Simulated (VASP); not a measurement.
Write the native input for VASP 6.6.1 that does the following.

| Item | Value |
| --- | --- |
| Task | single point |
| Functional | PBE |
| Dispersion | D3(BJ) |
| Potentials or basis | VASP PAW PBE potentials, release 64 (Ge_d) |
| Cutoff | 500 eV |
| k mesh | 12 × 12 × 12 |
| Occupations | gaussian, width 0.1 eV |
| Spin | no spin polarisation |
| Dipole correction | no |
| Further INCAR settings | ALGO = Normal; EDIFF = 1e-06; NBANDS = 21 |

The structure of Ge lies in POSCAR:

```
Ge
1.0
    0.0000000000      2.8498423458      2.8498423458
    2.8498423458      0.0000000000      2.8498423458
    2.8498423458      2.8498423458      0.0000000000
Ge
2
Direct
    0.0000000000      0.0000000000      0.0000000000
    0.2500000000      0.2500000000      0.2500000000
```

These files were run (other wordings do the same):

INCAR

```
SYSTEM = Ge
  ALGO = Normal
  EDIFF = 1E-6
  ENCUT = 500
  GGA = PE
  GGA_COMPAT = .FALSE.
  ISIF = 2
  ISMEAR = 0
  IVDW = 12
  LASPH = .TRUE.
  LCHARG = .FALSE.
  LREAL = .FALSE.
  LWAVE = .FALSE.
  NBANDS = 21
  NELM = 120
  PREC = Accurate
  SIGMA = 0.1
```

KPOINTS

```
k-points
0
G
  12 12 12
  0 0 0
```

Potentials or basis: VASP PAW PBE potentials, release 64 (Ge_d).

The run is started by

```console
$ cat potpaw_PBE.64/Ge_d/POTCAR > POTCAR
$ mpirun -np 1 vasp_std > vasp.out
```

It gave:

The pressure is -0.1 GPa. The band gap on the k mesh is zero (filled and empty bands touch) and the dispersion energy per atom is -0.290 eV.

Caveat: semilocal functionals underestimate gaps, and a narrow one can read as zero.

It took 31 s on 1 thread of Intel Xeon 8481C, with other jobs on the host, peak memory 0.2 GiB.
